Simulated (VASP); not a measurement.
The system is Co.

```
Co
1.0
     2.45839    0.00000    0.00000
    -1.22920    2.12903    0.00000
     0.00000    0.00000    3.96069
Co
2
Direct
  0.33333 0.66667 0.25000
  0.66667 0.33333 0.75000
```

Base run:

* Program: VASP 6.6.1
* Functional: PBE
* Potentials or basis: VASP PAW PBE potentials, release 64 (Co)
* Cutoff: 600 eV
* k mesh: 15 × 15 × 8
* Occupations: fermi-dirac, width 1 eV
* Spin: no spin polarisation

Its results: band gap on the k mesh zero (band 9 reaches 11.42 eV, above the bottom of band 10 at 9.83 eV); pressure 32.0 GPa.

Question: After a change of settings the same cell gave: band gap on the k mesh zero (band 9 reaches 11.21 eV, above the bottom of band 10 at 9.67 eV); pressure -1.6 GPa. Which change was it?
A. cutoff from 600 eV to 520 eV; occupations from fermi-dirac, width 1 eV to gaussian, width 0.3 eV; further incar settings from ALGO = Normal; EDIFF = 1e-06; NBANDS = 16 to ALGO = Normal; EDIFF = 1e-07; NBANDS = 16
B. cutoff from 600 eV to 520 eV; occupations from fermi-dirac, width 1 eV to fermi-dirac, width 0.1 eV
C. occupations from fermi-dirac, width 1 eV to fermi-dirac, width 0.3 eV
D. cutoff from 600 eV to 520 eV; occupations from fermi-dirac, width 1 eV to methfessel-paxton, width 0.2 eV

Answer: D.

Caveats: the run has no spin polarisation.

Cost: 15 timed runs behind this (PBE single point; inputs of 2 atoms) took 4.7 to 76 s of wall time each (median 36 s), on one MPI rank of various AMD EPYC and Intel Xeon processors. Launch command: `mpirun -np 1 vasp_std > vasp.out`. The hosts were shared, so the times are rough.
